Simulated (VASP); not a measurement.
# Sr2Ga2O3: single point with PBE

The system is Sr2Ga2O3.

```
Sr Ga O
1.0
     3.50497    0.00000    0.00000
     0.00000    3.91780    0.00000
     0.00000    0.00000    8.78561
Sr Ga O
2 2 3
Direct
  0.50000 0.50000 0.22896
  0.50000 0.50000 0.77104
  0.00000 0.00000 0.00000
  0.00000 0.00000 0.50000
  0.00000 0.50000 0.00000
  0.00000 0.00000 0.23232
  0.00000 0.00000 0.76768
```

This cell differs from its parent crystal: atoms taken out.

```
Program             : VASP 6.6.1
Task                : single point
Functional          : PBE
Potentials or basis : VASP PAW PBE potentials, release 64 (Sr_sv, Ga_d, O)
Cutoff              : 520 eV
k mesh              : 6 × 4 × 2
Occupations         : gaussian, width 0.1 eV
Spin                : collinear spin, ferromagnetic start
Starting moments    : [0.0, 0.0, 0.0, 0.0, 1.0, 1.0, 1.0] μB
```

```json
{
  "Pressure": "0.5 GPa",
  "Largest force": "0.051 eV/Å",
  "Band gap on the k mesh": "zero (filled and empty bands overlap)",
  "Net moment": "0.00 μB per cell",
  "Valence electrons inside the program's atomic spheres": "Sr 8.03; Ga 11.63, 11.43; O 5.01, 4.96 (each value once)"
}
```

Forces on the atoms (eV/Å):
```
Sr   0.000  0.000  0.038
Sr   0.000  0.000 -0.038
Ga   0.000  0.000  0.000
Ga   0.000  0.000  0.000
O    0.000  0.000  0.000
O    0.000  0.000  0.051
O    0.000  0.000 -0.051
```

Stress tensor (GPa, compression positive):
```
0.42 0.00 0.00
0.00 0.69 0.00
0.00 0.00 0.44
```

Levels at points of the mesh, in eV from the Fermi level:
Spin up:
| k point | band 28 | band 29 | band 30 | band 31 | band 32 | band 33 | band 34 | band 35 | band 36 | band 37 |
| --- | --- | --- | --- | --- | --- | --- | --- | --- | --- | --- |
| (0.00, 0.00, 0.00) | -2.95 | -2.84 | -2.84 | -2.76 | -0.23 | 1.91 | 2.32 | 2.36 | 2.88 | 3.85 |
| (0.50, 0.00, 0.00) | -3.93 | -3.59 | -3.23 | -3.10 | -1.36 | 1.21 | 1.86 | 3.48 | 4.36 | 4.40 |
| (0.00, 0.50, 0.00) | -3.60 | -3.39 | -2.72 | -1.78 | -1.53 | 1.50 | 3.36 | 3.36 | 4.40 | 4.55 |
| (0.50, 0.50, 0.00) | -3.24 | -3.20 | -2.67 | -1.61 | -1.04 | -0.29 | 0.41 | 2.55 | 3.40 | 4.25 |
| (0.00, 0.00, 0.50) | -2.80 | -2.80 | -2.77 | -2.58 | -1.61 | 2.19 | 2.33 | 2.43 | 3.55 | 4.12 |
| (0.50, 0.00, 0.50) | -3.99 | -3.98 | -3.53 | -1.95 | -1.28 | 0.79 | 1.18 | 3.78 | 4.40 | 4.63 |
| (0.00, 0.50, 0.50) | -3.44 | -3.43 | -2.84 | -2.72 | -1.46 | 1.23 | 3.18 | 3.41 | 4.09 | 4.43 |
| (0.50, 0.50, 0.50) | -3.23 | -3.06 | -2.91 | -1.62 | -0.91 | -0.57 | 0.00 | 2.48 | 3.39 | 3.55 |
Spin down:
```
           k point  band 29  band 30  band 31  band 32  band 33  band 34  band 35  band 36
(0.00, 0.00, 0.00)    -2.84    -2.84    -2.76    -0.23     1.91     2.32     2.36     2.88
(0.50, 0.00, 0.00)    -3.59    -3.23    -3.10    -1.36     1.21     1.86     3.48     4.36
(0.00, 0.50, 0.00)    -3.39    -2.72    -1.78    -1.53     1.50     3.36     3.36     4.40
(0.50, 0.50, 0.00)    -3.20    -2.67    -1.61    -1.04    -0.29     0.41     2.55     3.40
(0.00, 0.00, 0.50)    -2.80    -2.77    -2.58    -1.61     2.19     2.33     2.43     3.55
(0.50, 0.00, 0.50)    -3.98    -3.53    -1.95    -1.28     0.79     1.19     3.78     4.40
(0.00, 0.50, 0.50)    -3.43    -2.84    -2.72    -1.46     1.23     3.18     3.41     4.09
(0.50, 0.50, 0.50)    -3.06    -2.91    -1.62    -0.91    -0.57     0.00     2.48     3.39
```

Wall time 6 min on 1 thread of Intel(R) Xeon(R) Processor (Emerald Rapids), on a shared host, peak memory 0.4 GiB.

Caveat: the k points lie up to 0.40 Å⁻¹ apart, too coarse for converged energies and pressures of a metal; the cell differs from its parent crystal (atoms taken out).
